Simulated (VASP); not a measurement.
# Si3Cl (Fm-3m) in VASP: further runs

Runs on Si3Cl. Level: PBE. Tasks: single point, relaxation of cell and atoms.

All numbers are computed with VASP 6.6.1; they aren't measurements. Logs are shortened: lines on timing, memory, paths and dates and some standing lists are left out, and cuts for length are marked.

## Step 1: The cell of the first run

Symmetry: Fm-3m, No. 225, cubic system. Conventional cell: a = 6.353 Å, b = 6.353 Å, c = 6.353 Å, α = 90.00°, β = 90.00°, γ = 90.00°. Si (site symmetry m-3m) has 8 Si at 2.75 Å and 6 Cl at 3.18 Å within 3.6 Å. Within 3.6 Å of Si (site symmetry -43m) lie 10 Si at 2.75 to 3.18 Å and 4 Cl at 2.75 Å. Within 3.6 Å of Cl (site symmetry m-3m) lie 14 Si at 2.75 to 3.18 Å.

## Step 2: Single point, PBE

Contents of INCAR:

```
PREC = Accurate
ENCUT = 500
EDIFF = 1E-6
ISMEAR = 0
SIGMA = 0.1
LREAL = F
LASPH = T
NELM = 120
ALGO = Normal
ISIF = 2
LWAVE = F
LCHARG = F
GGA = PE
NBANDS = 18
GGA_COMPAT = F
```

Contents of KPOINTS:

```
regular mesh
0
Gamma
  4 4 4
```

Contents of POSCAR:

```
Si3Cl
1.0
    0.0000000000      3.1767488584      3.1767488584
    3.1767488584      0.0000000000      3.1767488584
    3.1767488584      3.1767488584      0.0000000000
Si Cl
3 1
Direct
    0.5000000000      0.5000000000      0.5000000000
    0.2500000000      0.2500000000      0.2500000000
    0.7500000000      0.7500000000      0.7500000000
    0.0000000000      0.0000000000      0.0000000000
```

Potentials or basis: VASP PAW PBE potentials, release 64 (Si, Cl).

Run with:

```bash
cat potpaw_PBE.64/Si/POTCAR potpaw_PBE.64/Cl/POTCAR > POTCAR
mpirun -np 1 vasp_std > vasp.out
```

OUTCAR:

```text
PREC = Accurate
   ENCUT = 500
   EDIFF = 1E-6
   ISMEAR = 0
   LREAL = F
   LASPH = T
   NELM = 120
   ISIF = 2
   GGA = PE

 ion  position               nearest neighbor table
   1  0.500  0.500  0.500-   2 2.75   2 2.75   2 2.75   2 2.75   3 2.75   3 2.75   3 2.75   3 2.75

   2  0.250  0.250  0.250-   4 2.75   4 2.75   4 2.75   1 2.75   4 2.75   1 2.75   1 2.75   1 2.75

   3  0.750  0.750  0.750-   1 2.75   1 2.75   1 2.75   1 2.75   4 2.75   4 2.75   4 2.75   4 2.75

   4  0.000  0.000  0.000-   3 2.75   3 2.75   3 2.75   2 2.75   3 2.75   2 2.75   2 2.75   2 2.75

  LATTYP: Found a face centered cubic cell.
 ALAT       =     6.3534977168

  Lattice vectors:

 A1 = (   0.0000000000,   3.1767488584,   3.1767488584)
 A2 = (   3.1767488584,   0.0000000000,   3.1767488584)
 A3 = (   3.1767488584,   3.1767488584,   0.0000000000)

Analysis of symmetry for initial positions (statically):
=====================================================================
 Subroutine PRICEL returns:
 Original cell was already a primitive cell.

 Routine SETGRP: Setting up the symmetry group for a
 face centered cubic supercell.

 Subroutine GETGRP returns: Found 48 space group operations
 (whereof 48 operations were pure point group operations)
 out of a pool of 48 trial point group operations.

The static configuration has the point symmetry O_h .

Analysis of symmetry for dynamics (positions and initial velocities):
=====================================================================
 Subroutine PRICEL returns:
 Original cell was already a primitive cell.

 Routine SETGRP: Setting up the symmetry group for a
 face centered cubic supercell.

 Subroutine GETGRP returns: Found 48 space group operations
 (whereof 48 operations were pure point group operations)
 out of a pool of 48 trial point group operations.

The dynamic configuration has the point symmetry O_h .

 Subroutine INISYM returns: Found 48 space group operations
 (whereof 48 operations are pure point group operations),
 and found     1 'primitive' translations

----------------------------------------------------------------------------------------

                                     Primitive cell

  volume of cell :      64.1178

  direct lattice vectors                    reciprocal lattice vectors
     0.000000000  3.176748858  3.176748858    -0.157393619  0.157393619  0.157393619
     3.176748858  0.000000000  3.176748858     0.157393619 -0.157393619  0.157393619
     3.176748858  3.176748858  0.000000000     0.157393619  0.157393619 -0.157393619

  length of vectors
     4.492601320  4.492601320  4.492601320     0.272613745  0.272613745  0.272613745

  position of ions in fractional coordinates (direct lattice)
     0.500000000  0.500000000  0.500000000
     0.250000000  0.250000000  0.250000000
     0.750000000  0.750000000  0.750000000
     0.000000000  0.000000000  0.000000000

  ion indices of the primitive-cell ions
   primitive index   ion index
                 1           1
                 2           2
                 3           3
                 4           4

----------------------------------------------------------------------------------------

 KPOINTS: regular mesh

Automatic generation of k-mesh.
 Grid dimensions read from file:
 generate k-points for:    4    4    4

 Generating k-lattice:

  Cartesian coordinates                     Fractional coordinates (reciprocal lattice)
    -0.039348405  0.039348405  0.039348405     0.250000000  0.000000000  0.000000000
     0.039348405 -0.039348405  0.039348405     0.000000000  0.250000000  0.000000000
     0.039348405  0.039348405 -0.039348405     0.000000000  0.000000000  0.250000000

  Length of vectors
     0.068153436  0.068153436  0.068153436

  Shift w.r.t. Gamma in fractional coordinates (k-lattice)
     0.000000000  0.000000000  0.000000000

 Subroutine IBZKPT returns following result:
 ===========================================

 Found      8 irreducible k-points:

 Following reciprocal coordinates:
            Coordinates               Weight
  0.000000  0.000000  0.000000      1.000000
  0.250000  0.000000  0.000000      8.000000
  0.500000  0.000000  0.000000      4.000000
  0.250000  0.250000  0.000000      6.000000
  0.500000  0.250000  0.000000     24.000000
 -0.250000  0.250000  0.000000     12.000000
  0.500000  0.500000  0.000000      3.000000
 -0.250000  0.500000  0.250000      6.000000
   k-points           NKPTS =      8   k-points in BZ     NKDIM =      8   number of bands    NBANDS=     18
   number of dos      NEDOS =    301   number of ions     NIONS =      4
   total plane-waves  NPLWV =  46656
   dimension x,y,z NGX =    36 NGY =   36 NGZ =   36
   dimension x,y,z NGXF=    72 NGYF=   72 NGZF=   72
   ions per type =               3   1
   NGX,Y,Z   is equivalent  to a cutoff of  13.32, 13.32, 13.32 a.u.
   NGXF,Y,Z  is equivalent  to a cutoff of  26.64, 26.64, 26.64 a.u.
 SYSTEM =  unknown system
   PREC   = accura    normal or accurate (medium, high low for compatibility)
   ISTART =      0    job   : 0-new  1-cont  2-samecut
   ICHARG =      2    charge: 1-file 2-atom 10-const
   ISPIN  =      1    spin polarized calculation?
   LNONCOLLINEAR =      F non collinear calculations
   LSORBIT =      F    spin-orbit coupling
   LASPH  =      T    aspherical Exc in radial PAW
   ENCUT  =  500.0 eV  36.75 Ry    6.06 a.u.   8.19  8.19  8.19*2*pi/ulx,y,z
   NELM   =    120;   NELMIN=  2; NELMDL= -5     # of ELM steps
   EDIFF  = 0.1E-05   stopping-criterion for ELM
   LREAL  =      F    real-space projection
   EDIFFG = 0.1E-04   stopping-criterion for IOM
   NSW    =      0    number of steps for IOM
   IBRION =     -1    ionic relax: 0-MD 1-quasi-New 2-CG
   NFREE  =      0    steps in history (QN), initial steepest desc. (CG)
   ISIF   =      2    stress and relaxation
   ISYM   =      2    0-nonsym 1-usesym 2-fastsym
   POTIM  = 0.5000    time-step for ionic-motion
   TEBEG  =    0.0;   TEEND  =   0.0 temperature during run
   PSTRESS=    0.0 pullay stress
   NELECT =      19.0000    total number of electrons
   NUPDOWN=      -1.0000    fix difference up-down
   EMIN   =  10.00;   EMAX   =-10.00  energy-range for DOS
   EFERMI =   0.00;   METHOD = LEGACY
   ISMEAR =     0;   SIGMA  =   0.10  broadening in eV -4-tet -1-fermi 0-gaus
   EFERMI_NEDOS =   21; number of points for ismear=-14 and -15
   IALGO  =     38    algorithm
   IMIX   =      4    mixing-type and parameters
     AMIX     =   0.40;   BMIX     =  1.00
     AMIX_MAG =   1.60;   BMIX_MAG =  1.00
  volume/ion in A,a.u.               =      16.03       108.17
  Fermi-wavevector in a.u.,A,eV,Ry     =   1.091440  2.062522 16.207818  1.191241
  Thomas-Fermi vector in A             =   2.227685
   LORBIT       =      0    0 simple, 1 ext, 2 COOP (PROOUT), +10 PAW based schemes
   GGA     = PE    functional components
   LHFCALC =     F    Hartree Fock is set to
   AEXX    =    0.0000 exact exchange contribution
   IVDW    =     0    specifies the selected vdW correction
   LEPSILON=     F    determine dielectric tensor
   LRPA    =     F    only Hartree local field effects (RPA)
 non-spin polarized calculation
 Gauss-broadening in eV      SIGMA  =   0.10
  energy-cutoff  :      500.00
  volume of cell :       64.12
 maximum number of plane-waves:      1660
 NGX is ok and might be reduce to    36
   NGX = 17   NGY = 17   NGZ = 17

 number of electron      18.9999998 magnetization

 Free energy of the ion-electron system (eV)
  ---------------------------------------------------
  ext. energy  EPLUGINS =         0.00000000
  ---------------------------------------------------
  free energy    TOTEN  =       -15.82158918 eV

  energy without entropy =      -15.79859090  energy(sigma->0) =      -15.81009004

 E-fermi :   8.3541     XC(G=0): -10.8357

 val. band max:        8.2677896572   @ k =  -0.2500   0.2500   0.0000
 cond. band min:       8.3728661052   @ k =  -0.2500   0.2500   0.0000
 fundamental gap:      0.1050764480
 Fermi energy:         8.3541012997

 k-point     1 :       0.0000    0.0000    0.0000
  band No.  band energies     occupation
      1      -8.8649      2.00000
      2      -1.6433      2.00000
      3       2.9654      2.00000
      4       2.9654      2.00000
      5       2.9654      2.00000
      6       4.6037      2.00000
[... 10 lines left out ...]
     17      15.6989      0.00000
     18      15.6989      0.00000

 k-point     2 :       0.2500    0.0000    0.0000
  band No.  band energies     occupation
      1      -8.6422      2.00000
      2      -2.0380      2.00000
      3       1.7071      2.00000
      4       2.7053      2.00000
      5       2.7053      2.00000
      6       4.5219      2.00000
[... 10 lines left out ...]
     17      15.0616      0.00000
     18      15.0616      0.00000

 k-point     3 :       0.5000    0.0000    0.0000
  band No.  band energies     occupation
      1      -8.3882      2.00000
      2      -2.4518      2.00000
      3       0.6991      2.00000
      4       2.5332      2.00000
      5       2.5332      2.00000
      6       3.8572      2.00000
[... 10 lines left out ...]
     17      17.7003      0.00000
     18      17.7003      0.00000

 k-point     4 :       0.2500    0.2500    0.0000
  band No.  band energies     occupation
      1      -8.5735      2.00000
      2      -1.9704      2.00000
      3       1.9676      2.00000
      4       1.9676      2.00000
      5       2.5812      2.00000
      6       2.7059      2.00000
[... 10 lines left out ...]
     17      13.8013      0.00000
     18      16.7311      0.00000

 k-point     5 :       0.5000    0.2500    0.0000
  band No.  band energies     occupation
      1      -8.3269      2.00000
      2      -1.9406      2.00000
      3      -0.1868      2.00000
      4       1.6773      2.00000
      5       1.7929      2.00000
      6       4.4050      2.00000
[... 10 lines left out ...]
     17      15.6658      0.00000
     18      17.1600      0.00000

 k-point     6 :      -0.2500    0.2500    0.0000
  band No.  band energies     occupation
      1      -8.4046      2.00000
      2      -2.0413      2.00000
      3      -0.0680      2.00000
      4       2.4117      2.00000
      5       2.4183      2.00000
      6       4.0767      2.00000
[... 10 lines left out ...]
     17      16.3626      0.00000
     18      17.4170      0.00000

 k-point     7 :       0.5000    0.5000    0.0000
  band No.  band energies     occupation
      1      -8.2582      2.00000
      2      -1.7389      2.00000
      3       0.1735      2.00000
      4       1.3242      2.00000
      5       1.3242      2.00000
      6       1.8590      2.00000
[... 10 lines left out ...]
     17      15.0143      0.00000
     18      15.1914      0.00000

 k-point     8 :      -0.2500    0.5000    0.2500
  band No.  band energies     occupation
      1      -8.2491      2.00000
      2      -0.8941      2.00000
      3      -0.8941      2.00000
      4      -0.5916      2.00000
      5       3.7017      2.00000
      6       4.6220      2.00000
[... 10 lines left out ...]
     17      16.8442      0.00000
     18      18.1602      0.00000

------------------------ aborting loop because EDIFF is reached ----------------------------------------

  FORCE on cell =-STRESS in cart. coord.  units (eV):
  Direction    XX          YY          ZZ          XY          YZ          ZX
  --------------------------------------------------------------------------------------
  -------------------------------------------------------------------------------------
  Total       -0.0299293     -0.0299293     -0.0299293     -0.0000000      0.0000000     -0.0000000
  in kB       -0.7478733     -0.7478733     -0.7478733     -0.0000000      0.0000000     -0.0000000
  external PRESSURE =      -0.7478733 kB  Pullay stress =       0.0000000 kB

 VOLUME and BASIS-vectors are now :
 -----------------------------------------------------------------------------
  energy-cutoff  :      500.00
  volume of cell :       64.12
      direct lattice vectors                 reciprocal lattice vectors
     0.000000000  3.176748858  3.176748858    -0.157393619  0.157393619  0.157393619
     3.176748858  0.000000000  3.176748858     0.157393619 -0.157393619  0.157393619
     3.176748858  3.176748858  0.000000000     0.157393619  0.157393619 -0.157393619

 POSITION                                       TOTAL-FORCE (eV/Angst)
 -----------------------------------------------------------------------------------
      3.17675      3.17675      3.17675         0.000000     -0.000000      0.000000
      1.58837      1.58837      1.58837         0.000000      0.000000      0.000000
      4.76512      4.76512      4.76512        -0.000000     -0.000000     -0.000000
      0.00000      0.00000      0.00000         0.000000     -0.000000      0.000000
 -----------------------------------------------------------------------------------
    total drift:                               -0.000000      0.000000      0.000000

  FREE ENERGIE OF THE ION-ELECTRON SYSTEM (eV)
  ---------------------------------------------------
  free  energy   TOTEN  =       -15.8215891824 eV

  energy  without entropy=      -15.7985909002  energy(sigma->0) =      -15.81009004
```

Wall time 16 s (1 thread of Intel Xeon 8259CL, shared host); peak memory 0.19 GiB.

What came out:

* Free energy: -15.8216 eV
* Pressure: -0.1 GPa
* Band gap on the k mesh: zero (an odd number of electrons rules out a gap without spin polarisation)

Caveat: the k points lie up to 0.43 Å⁻¹ apart, too coarse for converged energies and pressures of a metal; an odd number of electrons without spin polarisation forces a metal; a magnetic or distorted state may lie lower.

## Step 3: Single point, PBE

This run uses another cell than the first one, of 20.15 Å³/atom.

Contents of INCAR:

```
PREC     = Accurate       # precision mode
ENCUT    = 500            # plane-wave cutoff, eV
EDIFF    = 1E-6           # SCF threshold, eV
ISMEAR   = 0              # smearing method
SIGMA    = 0.1            # smearing width, eV
LREAL    = F              # projectors in reciprocal space
LASPH    = T              # aspherical terms in the spheres
NELM     = 120            # most SCF steps
ALGO     = Normal         # electronic algorithm
ISIF     = 2              # what is computed and relaxed
LWAVE    = F              # write WAVECAR
LCHARG   = F              # write CHGCAR
GGA      = PE             # functional
NBANDS   = 18             # bands
GGA_COMPAT= F
```

KPOINTS is that of step 2.

Contents of POSCAR:

```
Si3Cl
1.0
    0.0000000000      3.4287576427      3.4287576427
    3.4287576427      0.0000000000      3.4287576427
    3.4287576427      3.4287576427      0.0000000000
Si Cl
3 1
Direct
    0.5000000000      0.5000000000      0.5000000000
    0.2500000000      0.2500000000      0.2500000000
    0.7500000000      0.7500000000      0.7500000000
    0.0000000000      0.0000000000      0.0000000000
```

Potentials or basis: VASP PAW PBE potentials, release 64 (Si, Cl).

Run with:

```bash
cat potpaw_PBE.64/Si/POTCAR potpaw_PBE.64/Cl/POTCAR > POTCAR
mpirun -np 1 vasp_std > vasp.out
```

OUTCAR:

```text
PREC = Accurate
   ENCUT = 500
   EDIFF = 1E-6
   ISMEAR = 0
   LREAL = F
   LASPH = T
   NELM = 120
   ISIF = 2
   GGA = PE

 ion  position               nearest neighbor table
   1  0.500  0.500  0.500-   2 2.97   2 2.97   2 2.97   2 2.97   3 2.97   3 2.97   3 2.97   3 2.97

   2  0.250  0.250  0.250-   1 2.97   1 2.97   1 2.97   1 2.97
   3  0.750  0.750  0.750-   1 2.97   1 2.97   1 2.97   1 2.97
   4  0.000  0.000  0.000-
[... 347 lines left out ...]

  FORCE on cell =-STRESS in cart. coord.  units (eV):
  Direction    XX          YY          ZZ          XY          YZ          ZX
  --------------------------------------------------------------------------------------
  -------------------------------------------------------------------------------------
  Total       -4.7310129     -4.7310129     -4.7310129     -0.0000000     -0.0000000      0.0000000
  in kB      -94.0208884    -94.0208884    -94.0208884     -0.0000000     -0.0000000      0.0000000
  external PRESSURE =     -94.0208884 kB  Pullay stress =       0.0000000 kB

 VOLUME and BASIS-vectors are now :
 -----------------------------------------------------------------------------
  energy-cutoff  :      500.00
  volume of cell :       80.62
      direct lattice vectors                 reciprocal lattice vectors
     0.000000000  3.428757643  3.428757643    -0.145825413  0.145825413  0.145825413
     3.428757643  0.000000000  3.428757643     0.145825413 -0.145825413  0.145825413
     3.428757643  3.428757643  0.000000000     0.145825413  0.145825413 -0.145825413

 POSITION                                       TOTAL-FORCE (eV/Angst)
 -----------------------------------------------------------------------------------
      3.42876      3.42876      3.42876        -0.000000     -0.000000      0.000000
      1.71438      1.71438      1.71438         0.000000      0.000000      0.000000
      5.14314      5.14314      5.14314        -0.000000     -0.000000     -0.000000
      0.00000      0.00000      0.00000        -0.000000     -0.000000      0.000000
 -----------------------------------------------------------------------------------
    total drift:                               -0.000000      0.000000      0.000000

  FREE ENERGIE OF THE ION-ELECTRON SYSTEM (eV)
  ---------------------------------------------------
  free  energy   TOTEN  =       -15.1950705267 eV

  energy  without entropy=      -15.1608065427  energy(sigma->0) =      -15.17793853
```

Run time: 16 s. Hardware: 1 thread of Intel Xeon 8259CL, shared host; peak memory 0.19 GiB.

What came out:

| Item | Value |
| --- | --- |
| Free energy | -15.1951 eV |
| Pressure | -9.4 GPa |
| Band gap on the k mesh | zero (an odd number of electrons rules out a gap without spin polarisation) |

Caveat: the k points lie up to 0.40 Å⁻¹ apart, too coarse for converged energies and pressures of a metal; an odd number of electrons without spin polarisation forces a metal; a magnetic or distorted state may lie lower.

(Continued in part 2 of 2.)

The gap in the log of VASP goes by the Fermi energy; the results here count the filled bands.